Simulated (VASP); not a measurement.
**EuSb: single point with PBE**

Crystal: EuSb.

```xyz
2
Lattice="0.0000 3.4158 3.4158 3.4158 0.0000 3.4158 3.4158 3.4158 0.0000" Properties=species:S:1:pos:R:3 pbc="T T T"
Eu    0.0000    0.0000    0.0000
Sb    1.7079    1.7079    1.7079
```

| Item | Value |
| --- | --- |
| Program | VASP 6.6.1 |
| Task | single point |
| Functional | PBE |
| Potentials or basis | VASP PAW PBE potentials, release 64 (Eu, Sb) |
| Cutoff | 520 eV |
| k mesh | 6 × 6 × 6 |
| Occupations | gaussian, width 0.05 eV |
| Spin | collinear spin, ferromagnetic start |
| Starting moments | [6.0, 0.0] μB |

```yaml
Pressure: 5.8 GPa
Net_moment: 6.05 μB per cell
Site_moments: Eu +6.33; Sb -0.23 μB
Valence_electrons_inside_the_program's_atomic_spheres: Eu 14.72; Sb 2.60
```

Levels at points of the mesh, in eV from the Fermi level:
Spin up:
```
           k point  band 11  band 12  band 13  band 14  band 15  band 16  band 17  band 18
(0.00, 0.00, 0.00)    -0.30    -0.30    -0.16    -0.16    -0.16     2.97     3.15     3.15
(0.50, 0.00, 0.00)    -0.34    -0.34    -0.30    -0.03    -0.03     3.23     3.50     3.50
(0.50, 0.50, 0.00)    -0.35    -0.34    -0.34     0.38     0.38     1.49     3.09     3.98
```
Spin down:
```csv
k point,band 6,band 7,band 8,band 9,band 10,band 11
"(0.00, 0.00, 0.00)",-0.73,-0.73,-0.73,2.60,3.72,3.72
"(0.50, 0.00, 0.00)",-1.69,-0.45,-0.45,3.50,3.82,3.82
"(0.50, 0.50, 0.00)",-2.08,0.00,0.00,1.80,3.35,4.17
```

Run time: 110 s on 1 thread of Intel(R) Xeon(R) Platinum 8259CL CPU @ 2.50GHz (Skylake/Cascade Lake) (shared host), peak memory 0.27 GiB.

Caveat: spin-orbit coupling is left out, which moves the levels of the heavy elements; a cell with one magnetic atom can't hold antiferromagnetic order, which such compounds often take; without U or exact exchange the f levels are misplaced, which can close gaps and shift moments and volumes. The state reached can hang on the start; a lower one may exist.
